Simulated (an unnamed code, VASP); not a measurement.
# Al3Cu2 in VASP and in the unnamed code

The input INCAR:

```
SYSTEM = Al3Cu2
PREC     = Accurate       ! precision mode
ENCUT    = 520            ! plane-wave cutoff, eV
EDIFF    = 1E-6           ! SCF threshold, eV
ISMEAR   = 0              ! smearing method
SIGMA    = 0.15           ! smearing width, eV
LREAL    = .FALSE.        ! projectors in reciprocal space
LASPH    = .TRUE.         ! aspherical terms in the spheres
NELM     = 80             ! most SCF steps
ALGO     = Fast           ! electronic algorithm
ISIF     = 2              ! what is computed and relaxed
LWAVE    = .FALSE.        ! write WAVECAR
LCHARG   = .FALSE.        ! write CHGCAR
NBANDS   = 24             ! bands
```

KPOINTS

```
regular mesh
0
G
  12 12 8
  0 0 0
```

File POSCAR:

```
Al3Cu2
1.0
    4.1504167144      0.0000000000      0.0000000000
   -2.0752083572      3.5943663110      0.0000000000
    0.0000000000      0.0000000000      4.7012446710
Al Cu
3 2
Direct
    0.0000000000      0.0000000000      0.0000000000
    0.3333333333      0.6666666667      0.3508928116
    0.6666666667      0.3333333333      0.6491071884
    0.3333333333      0.6666666667      0.8415870660
    0.6666666667      0.3333333333      0.1584129340
```

Input for the unnamed code:

```yaml
crystal:
  lattice:
    - [4.1504167144, 0.0, 0.0]
    - [-2.0752083572, 3.594366311, 0.0]
    - [0.0, 0.0, 4.701244671]
  atoms:
    - { symbol: Al, position: [0.0, 0.0, 0.0] }
    - { symbol: Al, position: [0.3333333333, 0.6666666667, 0.3508928116] }
    - { symbol: Al, position: [0.6666666667, 0.3333333333, 0.6491071884] }
    - { symbol: Cu, position: [0.3333333333, 0.6666666667, 0.841587066] }
    - { symbol: Cu, position: [0.6666666667, 0.3333333333, 0.158412934] }
basis:
  ecutwfc: 520.0
kpoints:
  mp_grid: { grid: [12, 12, 8] }
hamiltonian:
  xc: lda
  pseudopotentials: { kind: paw, paw: { folder: soft_1 } }
scf:
  occupations: { method: gaussian, width: 0.15 }
output:
  forces: true
  stress: true
  eigenvalues: true
```

Change from the starting cell: mode 4 frozen in at +0.000 Å, strain +e along z and -e/2 along x and y -0.0467.

Alike in both runs: task single point; functional LDA; k mesh 12 × 12 × 8; occupations gaussian, width 0.15 eV; no spin polarisation.

```csv
,VASP,unnamed code
version,VASP 6.6.1,unnamed code
potentials or method,"VASP PAW LDA potentials, release 64 (Al, Cu)","scalar-relativistic, plane waves, PAW"
plane-wave cutoff (eV),520,520
valence electrons in the cell,31,47
```

|  | VASP | unnamed code | unnamed code less VASP |
| --- | --- | --- | --- |
| gap on the k mesh at the Fermi level (eV) | none | none | - |
| pressure (GPa) | 1.9 | 1.6 | -0.34 |
| traceless stress, the component that is largest in VASP (GPa) | 11.01 | 10.93 | -0.086 |
| rms of the force components (eV/Å) | 0.120 | 0.120 | +0.0002 |

The unnamed code warns that its potentials were made for another functional, while VASP's fit it. LDA's correlation is that of Perdew and Zunger in VASP and of Perdew and Wang (1992) in the unnamed code. Atom by atom the forces differ by 0.001 eV/Å (rms over components). A gap of «none» marks a metal or a gap that the smearing closes. VASP's potentials hold 31 valence electrons a cell and the unnamed code's 47, so a difference there can come from the potentials and not from the codes.

Cost of the runs:

- unnamed code: 7 s of wall time on 4 threads of an AMD EPYC 7R43 (Zen 3), started by `dft run input.yaml --threads 4 --pin off --max-ram 8192MiB --backend cpu --events-out ev --progress --plain --runs-dir out`.

Each run was timed once on a host shared with other jobs, which can slow it. A run may also have computed things that aren't shown. The unnamed code was a development build. These times show the scale of the cost.
